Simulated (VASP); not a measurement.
Wanted: the native input for a VASP 6.6.1 run.

```
Task                   : single point
Functional             : PBE
Potentials or basis    : VASP PAW PBE potentials, release 64 (Si, N, Ti_sv)
Cutoff                 : 520 eV
k mesh                 : 1 × 1 × 1, shifted
Occupations            : fermi-dirac, width 0.01 eV
Spin                   : no spin polarisation
Dipole correction      : no
Further INCAR settings : LREAL = Auto; ALGO = Normal; EDIFF = 1e-06; NBANDS = 129; ISYM = -1
```

The structure of TiSi18N24 (a cell with a defect) lies in POSCAR:

```
TiSi18N24
1.0
    7.6633883300      0.0000000000      0.0000000000
   -3.8316941700      6.6366889800      0.0000000000
    0.0000000000      0.0000000000      8.7784169900
Si N Ti
18 24 1
Direct
    0.2316991363      0.8234951218      0.2489632245
    0.4057828455      0.2305485468      0.0850157837
    0.8237496878      0.5908988672      0.0845364262
    0.1744247298      0.4061713617      0.2486295653
    0.5923859242      0.7665036007      0.2481611437
    0.7664483259      0.1735642582      0.0842254362
    0.2302952486      0.8262767800      0.5812249527
    0.4060875262      0.2286227371      0.4143958990
    0.8221599385      0.5905932931      0.4135438091
    0.1709160693      0.4015600261      0.5808480055
    0.5960615535      0.7673739142      0.5805675449
    0.7679450805      0.1744529544      0.4135642000
    0.2301088057      0.8225273199      0.9195771868
    0.4016261632      0.2294220815      0.7526312554
    0.8265684214      0.5945387846      0.7523330240
    0.1760255128      0.4065237964      0.9197347323
    0.5920929699      0.7683677833      0.9187940160
    0.7678532090      0.1702715019      0.7520592844
    0.3330480432      0.6655297564      0.2470881712
    0.6651218559      0.3315499651      0.0861757878
    0.9688894779      0.6696075428      0.2498437933
    0.2964961398      0.9690666565      0.0838074793
    0.6712374494      0.7002921207      0.0825374325
    0.3269119965      0.2967433017      0.2506753783
    0.0291964239      0.3275087934      0.0833855353
    0.7014125872      0.0279176861      0.2493626132
    0.3329530961      0.6654886214      0.5832381859
    0.6651614229      0.3310974805      0.4155089698
    0.9650196939      0.6745307809      0.5811236816
    0.3059350672      0.9686637447      0.4135690984
    0.6631961891      0.6920330324      0.4124625208
    0.3227747952      0.2891939046      0.5812584440
    0.0291473444      0.3362589398      0.4129738886
    0.7104255236      0.0316269153      0.5807149519
    0.3329903401      0.6659608448      0.9177353968
    0.6648418036      0.3309681991      0.7499700695
    0.9688086419      0.6609331872      0.9199812460
    0.2874073698      0.9652120235      0.7523471496
    0.6757044228      0.7080785335      0.7518374905
    0.3351085039      0.3052424192      0.9208239947
    0.0330224466      0.3227436160      0.7523097852
    0.6918343494      0.0282074391      0.9198012591
   -0.0007787936     -0.0010737282      0.6665339556
```

The input as run:

INCAR

```
SYSTEM = TiSi18N24
  PREC = Accurate
  ENCUT = 520
  EDIFF = 1E-6
  ISMEAR = -1
  SIGMA = 0.01
  LREAL = Auto
  LASPH = .True.
  NELM = 120
  ALGO = Normal
  ISIF = 2
  LWAVE = .False.
  LCHARG = .True.
  GGA = PE
  LELF = .True.
  LVHAR = .True.
  NBANDS = 129
  GGA_COMPAT = .False.
  ISYM = -1
```

KPOINTS

```
explicit points
1
Reciprocal
  0.25000000   0.25000000   0.25000000 1
```

Potentials or basis: VASP PAW PBE potentials, release 64 (Si, N, Ti_sv).

Command:

```sh
$ cat potpaw_PBE.64/Si/POTCAR potpaw_PBE.64/N/POTCAR potpaw_PBE.64/Ti_sv/POTCAR > POTCAR
$ mpirun -np 1 vasp_std > vasp.out
```

It gave:

```yaml
Pressure: 2.0 GPa
Largest_force: 0.023 eV/Å
```

Wall time 6 min on 1 thread of Intel Xeon 8259CL, on a shared host, peak memory 0.55 GiB.
